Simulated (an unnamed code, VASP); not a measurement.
## One calculation of NaF, two programs

File INCAR:

```
SYSTEM = NaF
  PREC = Accurate
  ENCUT = 600
  EDIFF = 1E-6
  ISMEAR = 0
  SIGMA = 0.025
  LREAL = .FALSE.
  LASPH = .TRUE.
  NELM = 120
  ALGO = Normal
  ISIF = 2
  LWAVE = .FALSE.
  LCHARG = .FALSE.
  GGA = PE
  NBANDS = 14
  GGA_COMPAT = .FALSE.
```

Contents of KPOINTS:

```
Automatic mesh
0
G
  11 11 11
  0 0 0
```

File POSCAR:

```
NaF
1.0
    0.0000000000      2.0768728316      2.0768728316
    2.0768728316      0.0000000000      2.0768728316
    2.0768728316      2.0768728316      0.0000000000
Na F
1 1
Direct
    0.0000000000      0.0000000000      0.0000000000
    0.5000000000      0.5000000000      0.5000000000
```

Input for the unnamed code:

```yaml
crystal:
  lattice:
    - [0.0, 2.0768728316, 2.0768728316]
    - [2.0768728316, 0.0, 2.0768728316]
    - [2.0768728316, 2.0768728316, 0.0]
  atoms:
    - { symbol: Na, position: [0.0, 0.0, 0.0] }
    - { symbol: F, position: [0.5, 0.5, 0.5] }
kpoints:
  mp_grid: { grid: [11, 11, 11] }
  band_path:
    path:
      - [0.0, 0.0, 0.0]
      - [0.5, 0.0, 0.5]
      - [0.625, 0.25, 0.625]
      - [0.375, 0.375, 0.75]
      - [0.0, 0.0, 0.0]
      - [0.5, 0.5, 0.5]
      - [0.5, 0.25, 0.75]
      - [0.5, 0.0, 0.5]
    npoints: 6
scf:
  occupations: { method: gaussian, width: 0.025 }
  algorithm: density_mixing
hamiltonian:
  xc: pbe
  pseudopotentials: { kind: all_electron, lapw: { basis_error: 0.001 } }
output:
  forces: true
  stress: true
  eigenvalues: true
  populations: true
```

Alike in both runs: task single point; functional PBE; k mesh 11 × 11 × 11; occupations gaussian, width 0.025 eV; no spin polarisation.

|  | VASP | unnamed code |
| --- | --- | --- |
| version | VASP 6.6.1 | unnamed code |
| potentials or method | VASP PAW PBE potentials, release 64 (Na_pv, F), cutoff 600 eV | all-electron LAPW, scalar-relativistic |

```csv
,VASP,unnamed code,unnamed code less VASP
gap on the k mesh at the Fermi level (eV),8.50,8.51,+0.009
```

The unnamed code ran all-electron here, and VASP with PAW potentials.

Time and hardware:

|  | unnamed code | VASP |
| --- | --- | --- |
| wall time | 7 s | not given |
| run on | 1 thread | 1 core |
| processor | Arm Neoverse V1 | Intel Xeon Platinum 8375C (Ice Lake) |
| launch command | `dft run input.yaml --threads 1 --pin off --max-ram 2048MiB --backend cpu --events-out ev --progress --plain --runs-dir out` | `mpirun -np 1 vasp_std > vasp.out` |

Each run was timed once on a host shared with other jobs, which can slow it. A time includes anything else that the run computed. The unnamed code was a development build.
